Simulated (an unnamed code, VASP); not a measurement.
# One calculation of C, two programs

INCAR

```
SYSTEM = C
  ALGO = Normal
  EDIFF = 1E-7
  ENCUT = 520
  GGA = CA
  ISIF = 2
  ISMEAR = 0
  LASPH = .True.
  LCHARG = .False.
  LREAL = .False.
  LWAVE = .False.
  NBANDS = 26
  NELM = 60
  PREC = Accurate
  SIGMA = 0.05
```

KPOINTS

```
k-points
0
Gamma
  12 12 4
  0 0 0
```

POSCAR

```
C
1.0
    2.5767618147      0.0000000000      0.0000000000
   -1.2883809073      2.2315411910      0.0000000000
    0.0000000000      0.0000000000      7.6392674604
C
8
Direct
    0.0000000000      0.0000000000      0.0958582779
    0.0000000000      0.0000000000      0.5958582779
    0.0000000000      0.0000000000      0.4041417221
    0.0000000000      0.0000000000      0.9041417221
    0.3333333333      0.6666666667      0.1532727096
    0.6666666667      0.3333333333      0.6532727096
    0.3333333333      0.6666666667      0.3467272904
    0.6666666667      0.3333333333      0.8467272904
```

Input for the unnamed code:

```yaml
crystal:
  lattice:
    - [2.5767618147, 0.0, 0.0]
    - [-1.2883809073, 2.231541191, 0.0]
    - [0.0, 0.0, 7.6392674604]
  atoms:
    - { symbol: C, position: [0.0, 0.0, 0.0958582779] }
    - { symbol: C, position: [0.0, 0.0, 0.5958582779] }
    - { symbol: C, position: [0.0, 0.0, 0.4041417221] }
    - { symbol: C, position: [0.0, 0.0, 0.9041417221] }
    - { symbol: C, position: [0.3333333333, 0.6666666667, 0.1532727096] }
    - { symbol: C, position: [0.6666666667, 0.3333333333, 0.6532727096] }
    - { symbol: C, position: [0.3333333333, 0.6666666667, 0.3467272904] }
    - { symbol: C, position: [0.6666666667, 0.3333333333, 0.8467272904] }
basis:
  ecutwfc: 520.0
kpoints:
  mp_grid: { grid: [12, 12, 4] }
hamiltonian:
  xc: lda
  pseudopotentials: { kind: paw, paw: { folder: soft_1 } }
scf:
  occupations: { method: gaussian, width: 0.05 }
output:
  forces: true
  stress: true
  eigenvalues: true
```

Change from the starting cell: mode 21 frozen in at +0.024 Å, strain +e along z and -e/2 along x and y -0.0700.

Alike in both runs: task single point; functional LDA; k mesh 12 × 12 × 4; occupations gaussian, width 0.05 eV; no spin polarisation.

```csv
,VASP,unnamed code
version,VASP 6.6.1,unnamed code
potentials or method,"VASP PAW LDA potentials, release 64 (C), cutoff 520 eV","scalar-relativistic, plane waves, PAW"
valence electrons in the cell,32,32
```

|  | VASP | unnamed code | unnamed code less VASP |
| --- | --- | --- | --- |
| gap on the k mesh at the Fermi level (eV) | 2.94 | 2.96 | +0.014 |
| least direct gap on the mesh (eV) | 4.31 | 4.31 | +0.006 |
| pressure (GPa) | 8.3 | 6.5 | -1.72 |
| traceless stress, the component that is largest in VASP (GPa) | 92.24 | 91.96 | -0.285 |
| rms of the force components (eV/Å) | 0.543 | 0.557 | +0.0140 |

LDA's correlation is that of Perdew and Zunger in VASP and of Perdew and Wang (1992) in the unnamed code. Atom by atom the forces differ by 0.016 eV/Å (rms over components).

How long it took:

|  | unnamed code | VASP |
| --- | --- | --- |
| wall time | 4.3 s | not given |
| run on | 2 threads | 1 core |
| processor | Arm Neoverse N1 | AMD EPYC 9R45 (Zen 5) |
| launch command | `dft run input.yaml --threads 2 --pin off --max-ram 4096MiB --backend cpu --events-out ev --progress --plain --runs-dir out` | `mpirun -np 1 vasp_std > vasp.out` |

Each run was timed once on a shared host, so it is rough. A time includes anything else that the run computed. The unnamed code was a development build. These times show the scale of the cost.
